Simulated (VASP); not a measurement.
## SiGe: single point with r2SCAN

Crystal: SiGe.

```
Si Ge
1.0
     3.78725    0.00000    0.00000
    -1.89362    3.27985    0.00000
     0.00000    0.00000    6.51055
Si Ge
2 2
Direct
  0.66667 0.33333 0.87183
  0.33333 0.66667 0.37183
  0.66667 0.33333 0.50317
  0.33333 0.66667 0.00317
```

This cell differs from its parent crystal: biaxial strain in the a-b plane: -3.0 %, then relaxed in part.

- Program: VASP 6.6.1
- Task: single point
- Functional: r2SCAN
- Potentials or basis: VASP PAW PBE potentials, release 64 (Si, Ge_d)
- Cutoff: 520 eV
- k mesh: 12 × 12 × 4
- Occupations: gaussian, width 0.02 eV
- Spin: no spin polarisation
- Dipole correction: no
- Further INCAR settings: ALGO = Normal; EDIFF = 1e-06; NBANDS = 26

```
Pressure               : 4.8 GPa
Band gap on the k mesh : 0.62 eV (least direct gap 1.34 eV)
```

Stress tensor (GPa, compression positive):
```
 7.27  0.00  0.00
 0.00  7.27  0.00
 0.00  0.00 -0.09
```

Levels at points of the mesh, in eV from the valence-band top:
| k point | band 15 | band 16 | band 17 | band 18 | band 19 | band 20 | band 21 | band 22 |
| --- | --- | --- | --- | --- | --- | --- | --- | --- |
| (0.00, 0.00, 0.00) | -1.61 | -0.77 | 0.00 | 0.00 | 1.34 | 1.51 | 2.28 | 2.28 |
| (0.50, 0.00, 0.00) | -5.34 | -3.47 | -3.44 | -1.78 | 0.69 | 2.30 | 3.15 | 3.49 |
| (0.00, 0.00, 0.50) | -0.98 | -0.98 | -0.98 | -0.98 | 2.07 | 2.07 | 3.38 | 3.38 |
| (0.50, 0.00, 0.50) | -3.16 | -3.16 | -2.77 | -2.77 | 0.72 | 0.72 | 1.90 | 1.90 |

Wall time 3.5 min on 1 thread of Intel(R) Xeon(R) Platinum 8488C (Sapphire Rapids), with other jobs on the host, peak memory 0.25 GiB.

Caveat: the cell differs from its parent crystal (biaxial strain in the a-b plane: -3.0 %, then relaxed in part); the stress differs along the axes, from -0 to 7 GPa; semilocal functionals underestimate gaps, and a narrow one can read as zero; the PAW data sets were made with another functional, which shifts forces and pressure a little. A k mesh can miss the band edges.
